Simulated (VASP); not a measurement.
# Ni (P6_3/mmc) in VASP: notebook, part 2 of 3

VASP 6.6.1. Earlier steps stand in the parts before.

## Step 3: Single point, PBEsol, collinear spin, antiferromagnetic start

This run uses another cell than the first one, of 10.43 Å³/atom.

Input file INCAR:

```
SYSTEM = Ni
ALGO = Normal
EDIFF = 1E-6
ENCUT = 520
GGA = PS
ISIF = 2
ISMEAR = -1
ISPIN = 2
LASPH = .True.
LCHARG = .False.
LMAXMIX = 4
LORBIT = 11
LREAL = .False.
LWAVE = .False.
MAGMOM = 1 -1
NBANDS = 21
NELM = 150
PREC = Accurate
SIGMA = 0.1
```

Input file KPOINTS:

```
k-points
0
Gamma
  15 15 8
  0 0 0
```

Input file POSCAR:

```
Ni
1.0
    2.4496253777     -0.0000002889      0.0000000000
   -1.2248124387      2.1214379513      0.0000000000
    0.0000000000      0.0000000000      4.0147257885
Ni
2
Direct
    0.3333333333      0.6666666667      0.2500000000
    0.6666666667      0.3333333333      0.7500000000
```

Potentials or basis: VASP PAW PBE potentials, release 64 (Ni).

Launch:

```bash
cat potpaw_PBE.64/Ni/POTCAR > POTCAR
mpirun -np 1 vasp_std > vasp.out
```

OUTCAR:

```text
SYSTEM = Ni
   EDIFF = 1E-6
   ENCUT = 520
   GGA = PS
   ISIF = 2
   ISMEAR = -1
   ISPIN = 2
   LASPH = .True.
   LORBIT = 11
   LREAL = .False.
   NELM = 150
   PREC = Accurate

 ion  position               nearest neighbor table
   1  0.333  0.667  0.250-   2 2.46   2 2.46   2 2.46   2 2.46   2 2.46   2 2.46
   2  0.667  0.333  0.750-   1 2.46   1 2.46   1 2.46   1 2.46   1 2.46   1 2.46

  LATTYP: Found a hexagonal cell.
 ALAT       =     2.4496253777
 C/A-ratio  =     1.6389141887

  Lattice vectors:

 A1 = (   2.4496253777,  -0.0000002889,   0.0000000000)
 A2 = (  -1.2248124387,   2.1214379513,   0.0000000000)
 A3 = (   0.0000000000,   0.0000000000,   4.0147257885)

Analysis of symmetry for initial positions (statically):
=====================================================================
 Subroutine PRICEL returns:
 Original cell was already a primitive cell.

 Routine SETGRP: Setting up the symmetry group for a
 hexagonal supercell.

 Subroutine GETGRP returns: Found 24 space group operations
 (whereof 12 operations were pure point group operations)
 out of a pool of 24 trial point group operations.

The static configuration has the point symmetry D_3d.
 The point group associated with its full space group is D_6h.

Analysis of symmetry for dynamics (positions and initial velocities):
=====================================================================
 Subroutine PRICEL returns:
 Original cell was already a primitive cell.

 Routine SETGRP: Setting up the symmetry group for a
 hexagonal supercell.

 Subroutine GETGRP returns: Found 24 space group operations
 (whereof 12 operations were pure point group operations)
 out of a pool of 24 trial point group operations.

The dynamic configuration has the point symmetry D_3d.
 The point group associated with its full space group is D_6h.

Analysis of structural, dynamic, and magnetic symmetry:
=====================================================================
 Subroutine PRICEL returns:
 Original cell was already a primitive cell.

 Routine SETGRP: Setting up the symmetry group for a
 hexagonal supercell.

 Subroutine GETGRP returns: Found 24 space group operations
 (whereof 12 operations were pure point group operations)
 out of a pool of 24 trial point group operations.

The overall configuration has the point symmetry D_3d.
 The point group associated with its full space group is D_6h.

 Subroutine INISYM returns: Found 24 space group operations
 (whereof 12 operations are pure point group operations),
 and found     1 'primitive' translations

----------------------------------------------------------------------------------------

                                     Primitive cell

  volume of cell :      20.8634

  direct lattice vectors                    reciprocal lattice vectors
     2.449625378 -0.000000289  0.000000000     0.408225714  0.235689162  0.000000000
    -1.224812439  2.121437951  0.000000000     0.000000056  0.471378419  0.000000000
     0.000000000  0.000000000  4.014725788     0.000000000  0.000000000  0.249083014

  length of vectors
     2.449625378  2.449625378  4.014725788     0.471378419  0.471378419  0.249083014

  position of ions in fractional coordinates (direct lattice)
     0.333333333  0.666666667  0.250000000
     0.666666667  0.333333333  0.750000000

  ion indices of the primitive-cell ions
   primitive index   ion index
                 1           1
                 2           2

----------------------------------------------------------------------------------------

[... 68 lines left out ...]
   NELM   =    150;   NELMIN=  2; NELMDL= -5     # of ELM steps
   EDIFF  = 0.1E-05   stopping-criterion for ELM
   LREAL  =      F    real-space projection
   EDIFFG = 0.1E-04   stopping-criterion for IOM
   NSW    =      0    number of steps for IOM
   IBRION =     -1    ionic relax: 0-MD 1-quasi-New 2-CG
   NFREE  =      0    steps in history (QN), initial steepest desc. (CG)
   ISIF   =      2    stress and relaxation
   ISYM   =      2    0-nonsym 1-usesym 2-fastsym
   POTIM  = 0.5000    time-step for ionic-motion
   TEBEG  =    0.0;   TEEND  =   0.0 temperature during run
   PSTRESS=    0.0 pullay stress
   NELECT =      20.0000    total number of electrons
   NUPDOWN=      -1.0000    fix difference up-down
   EMIN   =  10.00;   EMAX   =-10.00  energy-range for DOS
   EFERMI =   0.00;   METHOD = LEGACY
   ISMEAR =    -1;   SIGMA  =   0.10  broadening in eV -4-tet -1-fermi 0-gaus
   EFERMI_NEDOS =   21; number of points for ismear=-14 and -15
   IALGO  =     38    algorithm
   IMIX   =      4    mixing-type and parameters
     AMIX     =   0.40;   BMIX     =  1.00
     AMIX_MAG =   1.60;   BMIX_MAG =  1.00
  volume/ion in A,a.u.               =      10.43        70.40
  Fermi-wavevector in a.u.,A,eV,Ry     =   1.614196  3.050388 35.451721  2.605628
  Thomas-Fermi vector in A             =   2.709143
   LORBIT       =     11    0 simple, 1 ext, 2 COOP (PROOUT), +10 PAW based schemes
   GGA     = PS    functional components
   LHFCALC =     F    Hartree Fock is set to
   AEXX    =    0.0000 exact exchange contribution
   IVDW    =     0    specifies the selected vdW correction
   LEPSILON=     F    determine dielectric tensor
   LRPA    =     F    only Hartree local field effects (RPA)
 spin polarized calculation
  energy-cutoff  :      520.00
  volume of cell :       20.86
 maximum number of plane-waves:       578
   NGX =  9   NGY =  9   NGZ = 15

 number of electron      19.9999985 magnetization      -0.0000000

 number of electron      19.9999985 magnetization       0.0000000

 Free energy of the ion-electron system (eV)
  ---------------------------------------------------
  ext. energy  EPLUGINS =         0.00000000
  ---------------------------------------------------
  free energy    TOTEN  =       -12.22201139 eV

  energy without entropy =      -12.03808113  energy(sigma->0) =      -12.13004626

 E-fermi :   9.6595     XC(G=0): -13.6844

 val. band max:        9.6586505442   @ k =   0.3333  -0.0000   0.0000
 cond. band min:       9.6597271327   @ k =   0.4000   0.0000   0.1250
 fundamental gap:      0.0010765886
 Fermi energy:         9.6595275067

 spin component 1

 k-point     1 :       0.0000    0.0000    0.0000
  band No.  band energies     occupation
      1       0.4324      1.00000
      2       4.9321      1.00000
      3       7.6364      1.00000
      4       7.7190      1.00000
      5       7.7190      1.00000
      6       8.0159      1.00000
[... 565 lines left out ...]
     20      39.3987      0.00000
     21      43.9107      0.00000

 [... further k-points ...]

 spin component 2

 k-point     1 :       0.0000    0.0000    0.0000
  band No.  band energies     occupation
      1       0.4324      1.00000
      2       4.9321      1.00000
      3       7.6364      1.00000
      4       7.7190      1.00000
      5       7.7190      1.00000
      6       8.0159      1.00000
[... 565 lines left out ...]
     20      39.3987      0.00000
     21      43.9107      0.00000

 [... further k-points ...]

------------------------ aborting loop because EDIFF is reached ----------------------------------------

  FORCE on cell =-STRESS in cart. coord.  units (eV):
  Direction    XX          YY          ZZ          XY          YZ          ZX
  --------------------------------------------------------------------------------------
  -------------------------------------------------------------------------------------
  Total       -0.1581051     -0.1581051     -0.0545151      0.0000000     -0.0000000      0.0000000
  in kB      -12.1414510    -12.1414510     -4.1864078      0.0000000     -0.0000000      0.0000000
  external PRESSURE =      -9.4897699 kB  Pullay stress =       0.0000000 kB

 VOLUME and BASIS-vectors are now :
 -----------------------------------------------------------------------------
  energy-cutoff  :      520.00
  volume of cell :       20.86
      direct lattice vectors                 reciprocal lattice vectors
     2.449625378 -0.000000289  0.000000000     0.408225714  0.235689162  0.000000000
    -1.224812439  2.121437951  0.000000000     0.000000056  0.471378419  0.000000000
     0.000000000  0.000000000  4.014725788     0.000000000  0.000000000  0.249083014

 POSITION                                       TOTAL-FORCE (eV/Angst)
 -----------------------------------------------------------------------------------
      0.00000      1.41429      1.00368         0.000000      0.000000      0.000000
      1.22481      0.70715      3.01104        -0.000000     -0.000000      0.000000
 -----------------------------------------------------------------------------------
    total drift:                                0.000000     -0.000000     -0.000000

  FREE ENERGIE OF THE ION-ELECTRON SYSTEM (eV)
  ---------------------------------------------------
  free  energy   TOTEN  =       -12.2220113892 eV

  energy  without entropy=      -12.0380811320  energy(sigma->0) =      -12.13004626

 total charge

# of ion       s       p       d       tot
------------------------------------------
    1        0.514   0.537   8.343   9.394
    2        0.514   0.537   8.343   9.394
--------------------------------------------------
tot          1.029   1.073  16.687  18.789

 magnetization (x)

# of ion       s       p       d       tot
------------------------------------------
    1       -0.000   0.000  -0.000  -0.000
    2        0.000  -0.000   0.000   0.000
--------------------------------------------------
tot          0.000   0.000   0.000   0.000
```

OSZICAR:

```text
N       E                     dE             d eps       ncg     rms          rms(c)
DAV:   1     0.950779353960E+02    0.95078E+02   -0.91750E+03 12185   0.141E+03
DAV:   2    -0.894949798858E+01   -0.10403E+03   -0.96150E+02 11550   0.237E+02
DAV:   3    -0.145003342730E+02   -0.55508E+01   -0.53648E+01 13017   0.624E+01
DAV:   4    -0.145664819005E+02   -0.66148E-01   -0.66102E-01 12864   0.646E+00
DAV:   5    -0.145682354459E+02   -0.17535E-02   -0.17535E-02 13220   0.106E+00    0.157E+01
DAV:   6    -0.129081508850E+02    0.16601E+01   -0.80740E+00 13294   0.614E+01    0.840E+00
DAV:   7    -0.122492522027E+02    0.65890E+00   -0.18414E+00 13165   0.250E+01    0.276E+00
DAV:   8    -0.122228987638E+02    0.26353E-01   -0.60176E-02 16573   0.357E+00    0.100E+00
DAV:   9    -0.122208993889E+02    0.19994E-02   -0.89781E-03 17992   0.125E+00    0.443E-01
DAV:  10    -0.122214325001E+02   -0.53311E-03   -0.12893E-02 18098   0.176E+00    0.226E-01
DAV:  11    -0.122216964494E+02   -0.26395E-03   -0.95776E-04 17401   0.357E-01    0.185E-01
DAV:  12    -0.122219519235E+02   -0.25547E-03   -0.56366E-03 17936   0.108E+00    0.611E-02
DAV:  13    -0.122220125050E+02   -0.60582E-04   -0.68774E-04 18014   0.370E-01    0.250E-02
DAV:  14    -0.122220088796E+02    0.36254E-05   -0.29667E-05 16161   0.730E-02    0.138E-02
DAV:  15    -0.122220114530E+02   -0.25734E-05   -0.13325E-04 16318   0.168E-01    0.334E-03
DAV:  16    -0.122220113892E+02    0.63776E-07   -0.15142E-06  8853   0.101E-02
   1 F= -.12222011E+02 E0= -.12130046E+02  d E =-.183930E+00  mag=     0.0000
```

Run time: 2.2 min. Hardware: 1 thread of Oxide Virtual Turin-like, shared host; peak memory 0.16 GiB.

Results:

```
Free energy                                           : -12.2220 eV
Pressure                                              : -0.9 GPa
Band gap on the k mesh                                : zero (filled and empty bands overlap)
Net moment                                            : 0.00 μB per cell
Valence electrons inside the program's atomic spheres : Ni 9.39
```

Caveat: the moments typed at the start vanished in this run; the PAW data sets were made with another functional, which shifts forces and pressure a little.

(Part 2 of 3 ends here.)
